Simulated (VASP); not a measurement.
# BiPt3 (P1) in VASP: a series of runs

Runs on BiPt3. Level: PBE+D4. Tasks: single point.

All numbers are computed with VASP 6.6.1; they aren't measurements. Logs are shortened: lines on timing, memory, paths and dates and some standing lists are left out, and cuts for length are marked.

### 1 The cell of the first run

The typed cell holds 4 atoms: a = 4.253 Å, b = 4.191 Å, c = 4.159 Å, α = 90.50°, β = 90.92°, γ = 89.28°.

### 2 Single point, PBE+D4

Input file INCAR:

```
SYSTEM = BiPt3
ALGO = Normal
EDIFF = 1E-7
ENCUT = 520
GGA = PE
ISIF = 2
ISMEAR = 1
IVDW = 13
LASPH = .TRUE.
LCHARG = .FALSE.
LREAL = .FALSE.
LWAVE = .FALSE.
NBANDS = 30
NELM = 60
PREC = Accurate
SIGMA = 0.05
```

Input file KPOINTS:

```
k-points
0
G
  4 4 4
  0 0 0
```

Input file POSCAR:

```
BiPt3
1.0
    4.2532400000      0.0263300000     -0.0335900000
    0.0263300000      4.1907800000     -0.0181900000
   -0.0335900000     -0.0181900000      4.1584400000
Bi Pt
1 3
Direct
    0.9300000000      0.9932400000      0.9601700000
    0.0006700000      0.4843600000      0.5018600000
    0.5310400000      0.0087000000      0.5046500000
    0.5212500000      0.5225600000      0.0232200000
```

Potentials or basis: VASP PAW PBE potentials, release 64 (Bi_d, Pt).

Run with:

```bash
> cat potpaw_PBE.64/Bi_d/POTCAR potpaw_PBE.64/Pt/POTCAR > POTCAR
> mpirun -np 1 vasp_std > vasp.out
```

OUTCAR:

```text
SYSTEM = BiPt3
   EDIFF = 1E-7
   ENCUT = 520
   GGA = PE
   ISIF = 2
   ISMEAR = 1
   IVDW = 13
   LASPH = .TRUE.
   LREAL = .FALSE.
   NELM = 60
   PREC = Accurate

 ion  position               nearest neighbor table
   1  0.930  0.993  0.960-   3 2.52   4 2.66   4 2.81   2 2.84   3 2.85   2 2.86   2 3.05   2 3.12
                             4 3.19   3 3.21   4 3.38   3 3.39
   2  0.001  0.484  0.502-   4 2.83   1 2.84   3 2.84   1 2.86   3 2.95   3 2.99   4 3.00   4 3.01
                             1 3.05   4 3.08   1 3.12   3 3.17
   3  0.531  0.009  0.505-   1 2.52   2 2.84   4 2.84   1 2.85   2 2.95   4 2.95   4 2.98   2 2.99
                             4 3.03   2 3.17   1 3.21   1 3.39
   4  0.521  0.523  0.023-   1 2.66   1 2.81   2 2.83   3 2.84   3 2.95   3 2.98   2 3.00   2 3.01
                             3 3.03   2 3.08   1 3.19   1 3.38

  LATTYP: Found a triclinic cell.
 ALAT       =     4.1586154424
 B/A-ratio  =     1.4134787363
 C/A-ratio  =     1.0228053522
 COS(alpha) =     0.0024031888
 COS(beta)  =     0.0160006554
 COS(gamma) =     0.7012253414

  Lattice vectors:

 A1 = (  -0.0335900000,  -0.0181900000,   4.1584400000)
 A2 = (  -0.0072600000,   4.1725900000,   4.1402500000)
 A3 = (  -4.2532400000,  -0.0263300000,   0.0335900000)

Analysis of symmetry for initial positions (statically):
=====================================================================
 Subroutine PRICEL returns:
 Original cell was already a primitive cell.

 Routine SETGRP: Setting up the symmetry group for a
 triclinic supercell.

 Subroutine GETGRP returns: Found  1 space group operations
 (whereof  1 operations were pure point group operations)
 out of a pool of  2 trial point group operations.

The static configuration has the point symmetry C_1 .

Analysis of symmetry for dynamics (positions and initial velocities):
=====================================================================
 Subroutine PRICEL returns:
 Original cell was already a primitive cell.

 Routine SETGRP: Setting up the symmetry group for a
 triclinic supercell.

 Subroutine GETGRP returns: Found  1 space group operations
 (whereof  1 operations were pure point group operations)
 out of a pool of  2 trial point group operations.

The dynamic configuration has the point symmetry C_1 .

 Subroutine INISYM returns: Found  1 space group operations
 (whereof  1 operations are pure point group operations),
 and found     1 'primitive' translations

----------------------------------------------------------------------------------------

                                     Primitive cell

  volume of cell :      74.1127

  direct lattice vectors                    reciprocal lattice vectors
     4.253240000  0.026330000 -0.033590000     0.235138921 -0.001469124  0.001892920
     0.026330000  4.190780000 -0.018190000    -0.001469124  0.238632773  0.001031969
    -0.033590000 -0.018190000  4.158440000     0.001892920  0.001031969  0.240494598

  length of vectors
     4.253454132  4.190902188  4.158615442     0.235151130  0.238639527  0.240504261

  position of ions in fractional coordinates (direct lattice)
     0.930000000  0.993240000  0.960170000
     0.000670000  0.484360000  0.501860000
     0.531040000  0.008700000  0.504650000
     0.521250000  0.522560000  0.023220000

  ion indices of the primitive-cell ions
   primitive index   ion index
                 1           1
                 2           2
                 3           3
                 4           4

----------------------------------------------------------------------------------------

 KPOINTS: k-points

Automatic generation of k-mesh.
 Grid dimensions read from file:
 generate k-points for:    4    4    4

 Generating k-lattice:

  Cartesian coordinates                     Fractional coordinates (reciprocal lattice)
     0.058784730 -0.000367281  0.000473230     0.250000000 -0.000000000 -0.000000000
    -0.000367281  0.059658193  0.000257992     0.000000000  0.250000000 -0.000000000
     0.000473230  0.000257992  0.060123649    -0.000000000  0.000000000  0.250000000

  Length of vectors
     0.058787782  0.059659882  0.060126065

  Shift w.r.t. Gamma in fractional coordinates (k-lattice)
     0.000000000  0.000000000  0.000000000

 Subroutine IBZKPT returns following result:
 ===========================================

 Found     36 irreducible k-points:

 Following reciprocal coordinates:
            Coordinates               Weight
  0.000000  0.000000  0.000000      1.000000
  0.250000 -0.000000  0.000000      2.000000
  0.500000 -0.000000  0.000000      1.000000
 -0.000000  0.250000  0.000000      2.000000
  0.250000  0.250000  0.000000      2.000000
  0.500000  0.250000  0.000000      2.000000
[... 16 lines left out ...]
  0.000000 -0.250000  0.250000      2.000000
  0.250000 -0.250000  0.250000      2.000000
 [... further k-points ...]
   k-points           NKPTS =     36   k-points in BZ     NKDIM =     36   number of bands    NBANDS=     30
   number of dos      NEDOS =    301   number of ions     NIONS =      4
   total plane-waves  NPLWV =  32768
   dimension x,y,z NGX =    32 NGY =   32 NGZ =   32
   dimension x,y,z NGXF=    64 NGYF=   64 NGZF=   64
   ions per type =               1   3
   NGX,Y,Z   is equivalent  to a cutoff of  12.51, 12.69, 12.79 a.u.
   NGXF,Y,Z  is equivalent  to a cutoff of  25.01, 25.39, 25.58 a.u.
 SYSTEM =  BiPt3
   PREC   = accura    normal or accurate (medium, high low for compatibility)
   ISTART =      0    job   : 0-new  1-cont  2-samecut
   ICHARG =      2    charge: 1-file 2-atom 10-const
   ISPIN  =      1    spin polarized calculation?
   LNONCOLLINEAR =      F non collinear calculations
   LSORBIT =      F    spin-orbit coupling
   LASPH  =      T    aspherical Exc in radial PAW
   ENCUT  =  520.0 eV  38.22 Ry    6.18 a.u.   7.91  7.79  7.73*2*pi/ulx,y,z
   NELM   =     60;   NELMIN=  2; NELMDL= -5     # of ELM steps
   EDIFF  = 0.1E-06   stopping-criterion for ELM
   LREAL  =      F    real-space projection
   EDIFFG = 0.1E-05   stopping-criterion for IOM
   NSW    =      0    number of steps for IOM
   IBRION =     -1    ionic relax: 0-MD 1-quasi-New 2-CG
   NFREE  =      0    steps in history (QN), initial steepest desc. (CG)
   ISIF   =      2    stress and relaxation
   ISYM   =      2    0-nonsym 1-usesym 2-fastsym
   POTIM  = 0.5000    time-step for ionic-motion
   TEBEG  =    0.0;   TEEND  =   0.0 temperature during run
   PSTRESS=    0.0 pullay stress
   NELECT =      45.0000    total number of electrons
   NUPDOWN=      -1.0000    fix difference up-down
   EMIN   =  10.00;   EMAX   =-10.00  energy-range for DOS
   EFERMI =   0.00;   METHOD = LEGACY
   ISMEAR =     1;   SIGMA  =   0.05  broadening in eV -4-tet -1-fermi 0-gaus
   EFERMI_NEDOS =   21; number of points for ismear=-14 and -15
   IALGO  =     38    algorithm
   IMIX   =      4    mixing-type and parameters
     AMIX     =   0.40;   BMIX     =  1.00
     AMIX_MAG =   1.60;   BMIX_MAG =  1.00
  volume/ion in A,a.u.               =      18.53       125.03
  Fermi-wavevector in a.u.,A,eV,Ry     =   1.386271  2.619672 26.146961  1.921747
  Thomas-Fermi vector in A             =   2.510603
   LORBIT       =      0    0 simple, 1 ext, 2 COOP (PROOUT), +10 PAW based schemes
   GGA     = PE    functional components
   LHFCALC =     F    Hartree Fock is set to
   AEXX    =    0.0000 exact exchange contribution
   IVDW    =    13    specifies the selected vdW correction
   LEPSILON=     F    determine dielectric tensor
   LRPA    =     F    only Hartree local field effects (RPA)
 non-spin polarized calculation
 Methfessel and Paxton  Order N= 1 SIGMA  =   0.05
  energy-cutoff  :      520.00
  volume of cell :       74.11
 maximum number of plane-waves:      2005
   NGX = 15   NGY = 15   NGZ = 15

 number of electron      45.0000005 magnetization

 Free energy of the ion-electron system (eV)
  ---------------------------------------------------
  ext. energy  EPLUGINS =         0.00000000
  ---------------------------------------------------
  free energy    TOTEN  =       -21.42890184 eV

  energy without entropy =      -21.42773815  energy(sigma->0) =      -21.42851394

 E-fermi :  10.1005     XC(G=0): -12.4004

 val. band max:       10.0997007929   @ k =   0.2500   0.2500   0.5000
 cond. band min:      10.1122515444   @ k =   0.2500  -0.0000   0.5000
 fundamental gap:      0.0125507516
 Fermi energy:        10.1004542235

 k-point     1 :       0.0000    0.0000    0.0000
  band No.  band energies     occupation
      1     -13.0835      2.00000
      2     -13.0518      2.00000
      3     -13.0466      2.00000
      4     -13.0393      2.00000
      5     -13.0304      2.00000
      6      -3.1188      2.00000
[... 22 lines left out ...]
     29      17.2548      0.00000
     30      17.6313      0.00000

 k-point     2 :       0.2500   -0.0000    0.0000
  band No.  band energies     occupation
      1     -13.0800      2.00000
      2     -13.0500      2.00000
      3     -13.0435      2.00000
      4     -13.0296      2.00000
      5     -13.0282      2.00000
      6      -2.7577      2.00000
[... 22 lines left out ...]
     29      16.9418      0.00000
     30      17.9075      0.00000

 k-point     3 :       0.5000   -0.0000    0.0000
  band No.  band energies     occupation
      1     -13.0764      2.00000
      2     -13.0487      2.00000
      3     -13.0409      2.00000
      4     -13.0284      2.00000
      5     -13.0166      2.00000
      6      -2.2923      2.00000
[... 22 lines left out ...]
     29      17.0648      0.00000
     30      17.2780      0.00000

 k-point     4 :      -0.0000    0.2500    0.0000
  band No.  band energies     occupation
      1     -13.0776      2.00000
      2     -13.0500      2.00000
      3     -13.0431      2.00000
      4     -13.0310      2.00000
      5     -13.0279      2.00000
      6      -2.7120      2.00000
[... 616 lines left out ...]
     29      17.3931      0.00000
     30      19.3270      0.00000

 k-point    23 :       0.0000   -0.2500    0.2500
  band No.  band energies     occupation
      1     -13.0735      2.00000
      2     -13.0509      2.00000
      3     -13.0346      2.00000
      4     -13.0298      2.00000
      5     -13.0252      2.00000
      6      -2.3663      2.00000
[... 22 lines left out ...]
     29      17.4393      0.00000
     30      18.0488      0.00000

 k-point    24 :       0.2500   -0.2500    0.2500
  band No.  band energies     occupation
      1     -13.0715      2.00000
      2     -13.0528      2.00000
      3     -13.0334      2.00000
      4     -13.0313      2.00000
      5     -13.0158      2.00000
      6      -2.1270      2.00000
[... 22 lines left out ...]
     29      18.1408      0.00000
     30      18.5473      0.00000

 [... further k-points ...]

------------------------ aborting loop because EDIFF is reached ----------------------------------------

  DFT-D4 for vdW energy calculation

  Edisp (eV):   -2.76818

  FORCE on cell =-STRESS in cart. coord.  units (eV):
  Direction    XX          YY          ZZ          XY          YZ          ZX
  --------------------------------------------------------------------------------------
  -------------------------------------------------------------------------------------
  Total      -0.14069    -0.80840     0.62406     0.97374    -0.34153     1.88997
  in kB      -3.04155   -17.47604    13.49094    21.05036    -7.38328    40.85764
  external pressure =       -2.34 kB  Pullay stress =        0.00 kB

 VOLUME and BASIS-vectors are now :
 -----------------------------------------------------------------------------
  energy-cutoff  :      520.00
  volume of cell :       74.11
      direct lattice vectors                 reciprocal lattice vectors
     4.253240000  0.026330000 -0.033590000     0.235138921 -0.001469124  0.001892920
     0.026330000  4.190780000 -0.018190000    -0.001469124  0.238632773  0.001031969
    -0.033590000 -0.018190000  4.158440000     0.001892920  0.001031969  0.240494598

 POSITION                                       TOTAL-FORCE (eV/Angst)
 -----------------------------------------------------------------------------------
      3.94941      4.16947      3.94350         2.771109      0.316514      1.477462
     -0.00125      2.02074      2.07812         1.014993      0.247631     -0.219418
      2.24192      0.04126      2.08056        -2.323768      0.058930     -1.295074
      2.22998      2.20324      0.06954        -1.462334     -0.623075      0.037030
 -----------------------------------------------------------------------------------
    total drift:                                0.000462     -0.000076      0.000500

  FREE ENERGIE OF THE ION-ELECTRON SYSTEM (eV)
  ---------------------------------------------------
  free  energy   TOTEN  =       -24.1970825424 eV

  energy  without entropy=      -24.1959188616  energy(sigma->0) =      -24.19669465
```

Run time: 23 s. Hardware: 1 thread of Intel Xeon 6975P-C (Granite Rapids), shared host; peak memory 0.22 GiB.

What came out:

- Free energy: -24.1971 eV
- Pressure: -0.2 GPa
- Largest force: 3.156 eV/Å
- Dispersion energy per atom: -0.692 eV

Forces on the atoms (eV/Å):
```
Bi   2.771  0.317  1.477
Pt   1.015  0.248 -0.219
Pt  -2.324  0.059 -1.295
Pt  -1.462 -0.623  0.037
```

Caveat: the k points lie up to 0.38 Å⁻¹ apart; spin-orbit coupling is left out, which moves the levels of the heavy elements; pairwise dispersion overbinds metals, which lowers pressure and volume; forces of over 1 eV/Å act on the atoms, so gaps and moduli don't describe the material at rest.

### 3 Single point, PBE+D4

Input file INCAR:

```
PREC     = Accurate       # precision mode
ENCUT    = 520            # plane-wave cutoff, eV
EDIFF    = 1E-6           # SCF threshold, eV
ISMEAR   = 1              # smearing method
SIGMA    = 0.05           # smearing width, eV
LREAL    = F              # projectors in reciprocal space
LASPH    = T              # aspherical terms in the spheres
NELM     = 100            # most SCF steps
ALGO     = Normal         # electronic algorithm
ISIF     = 2              # what is computed and relaxed
LWAVE    = F              # write WAVECAR
LCHARG   = F              # write CHGCAR
GGA      = PE             # functional
IVDW     = 13             # dispersion correction
NBANDS   = 30             # bands
```

Input file KPOINTS:

```
regular mesh
0
Gamma
  4 4 4
```

Edit POSCAR of step 2 so:

```diff
@@ -9,3 +9,3 @@
     0.9300000000      0.9932400000      0.9601700000
-    0.0006700000      0.4843600000      0.5018600000
+    0.0016105557      0.4843541235      0.5018675717
     0.5310400000      0.0087000000      0.5046500000
```

Potentials or basis: VASP PAW PBE potentials, release 64 (Bi_d, Pt).

Run with:

```bash
> cat potpaw_PBE.64/Bi_d/POTCAR potpaw_PBE.64/Pt/POTCAR > POTCAR
> mpirun -np 1 vasp_std > vasp.out
```

It took 23 s on 1 thread of Intel Xeon 6975P-C (Granite Rapids), shared host; peak memory 0.22 GiB.

It converged, with:

```yaml
Free_energy: -24.2011 eV
Pressure: -0.3 GPa
Largest_force: 3.151 eV/Å
Dispersion_energy_per_atom: -0.692 eV
```

Forces in eV/Å, atoms in the order of the input:
```
Bi   2.765  0.318  1.477
Pt   1.001  0.246 -0.220
Pt  -2.313  0.060 -1.295
Pt  -1.453 -0.624  0.038
```

Stress tensor (GPa, compression positive):
```
-0.34  2.10  4.07
 2.10 -1.80 -0.74
 4.07 -0.74  1.30
```

Levels at points of the mesh, in eV from the Fermi level:
```csv
k point,band 18,band 19,band 20,band 21,band 22,band 23,band 24,band 25,band 26,band 27
"(0.00, 0.00, 0.00)",-1.22,-1.17,-0.76,-0.45,-0.42,-0.16,-0.10,-0.07,4.67,5.09
"(0.50, 0.00, 0.00)",-2.24,-1.95,-1.86,-1.16,-0.19,-0.09,2.42,2.59,4.81,4.91
"(0.00, 0.50, 0.00)",-2.12,-2.01,-1.88,-1.20,-0.38,-0.08,2.94,3.07,4.34,4.84
"(0.50, 0.50, 0.00)",-2.44,-2.16,-1.94,-1.78,-1.61,0.46,0.52,3.16,5.13,6.36
"(0.00, 0.00, 0.50)",-2.24,-2.05,-1.93,-1.12,-0.46,-0.14,2.98,3.03,4.36,4.71
"(0.50, 0.00, 0.50)",-2.31,-2.14,-2.03,-1.86,-1.59,0.37,0.69,3.57,4.66,6.11
"(0.00, 0.50, 0.50)",-2.40,-2.15,-1.95,-1.73,-1.46,0.41,0.57,2.03,5.69,5.70
"(0.50, 0.50, 0.50)",-2.04,-1.95,-1.82,-1.20,-0.62,-0.50,-0.44,-0.25,2.59,2.86
```

Caveat: the k points lie up to 0.38 Å⁻¹ apart; spin-orbit coupling is left out, which moves the levels of the heavy elements; pairwise dispersion overbinds metals, which lowers pressure and volume; forces of over 1 eV/Å act on the atoms, so gaps and moduli don't describe the material at rest.

### 4 Single point, PBE+D4

Input file INCAR:

```
PREC = Accurate
ENCUT = 520
EDIFF = 1E-6
ISMEAR = 1
SIGMA = 0.05
LREAL = F
LASPH = T
NELM = 100
ALGO = Normal
ISIF = 2
LWAVE = F
LCHARG = F
GGA = PE
IVDW = 13
NBANDS = 30
```

Input file KPOINTS:

```
Automatic mesh
0
Gamma
  4 4 4
```

Edit POSCAR of step 3 so:

```diff
@@ -9,3 +9,3 @@
     0.9300000000      0.9932400000      0.9601700000
-    0.0016105557      0.4843541235      0.5018675717
+   -0.0002705557      0.4843658765      0.5018524283
     0.5310400000      0.0087000000      0.5046500000
```

Run with:

```bash
> cat potpaw_PBE.64/Bi_d/POTCAR potpaw_PBE.64/Pt/POTCAR > POTCAR
> mpirun -np 1 vasp_std > vasp.out
```

It took 20 s on 1 thread of Intel Xeon 6975P-C (Granite Rapids), shared host; peak memory 0.22 GiB.

Results (log left out):

```
Free energy                : -24.1930 eV
Pressure                   : -0.2 GPa
Largest force              : 3.161 eV/Å
Dispersion energy per atom : -0.692 eV
```

Forces on the atoms (eV/Å):
```
Bi   2.777  0.315  1.478
Pt   1.030  0.249 -0.219
Pt  -2.334  0.058 -1.295
Pt  -1.472 -0.622  0.036
```

Stress tensor (GPa, compression positive):
```
-0.26  2.11  4.10
 2.11 -1.69 -0.74
 4.10 -0.74  1.41
```

Levels at points of the mesh, in eV from the Fermi level:
| k point | band 19 | band 20 | band 21 | band 22 | band 23 | band 24 | band 25 | band 26 |
| --- | --- | --- | --- | --- | --- | --- | --- | --- |
| (0.00, 0.00, 0.00) | -1.18 | -0.77 | -0.45 | -0.42 | -0.16 | -0.11 | -0.07 | 4.68 |
| (0.50, 0.00, 0.00) | -1.94 | -1.85 | -1.16 | -0.19 | -0.10 | 2.40 | 2.58 | 4.82 |
| (0.00, 0.50, 0.00) | -2.01 | -1.88 | -1.20 | -0.38 | -0.08 | 2.94 | 3.07 | 4.35 |
| (0.50, 0.50, 0.00) | -2.15 | -1.94 | -1.79 | -1.61 | 0.46 | 0.52 | 3.16 | 5.14 |
| (0.00, 0.00, 0.50) | -2.05 | -1.92 | -1.12 | -0.45 | -0.14 | 2.98 | 3.03 | 4.37 |
| (0.50, 0.00, 0.50) | -2.14 | -2.03 | -1.86 | -1.58 | 0.37 | 0.69 | 3.56 | 4.66 |
| (0.00, 0.50, 0.50) | -2.15 | -1.95 | -1.73 | -1.45 | 0.40 | 0.57 | 2.03 | 5.68 |
| (0.50, 0.50, 0.50) | -1.95 | -1.82 | -1.21 | -0.62 | -0.50 | -0.45 | -0.25 | 2.58 |

Caveat: the k points lie up to 0.38 Å⁻¹ apart; spin-orbit coupling is left out, which moves the levels of the heavy elements; pairwise dispersion overbinds metals, which lowers pressure and volume; forces of over 1 eV/Å act on the atoms, so gaps and moduli don't describe the material at rest.

(Continued in part 2 of 2.)
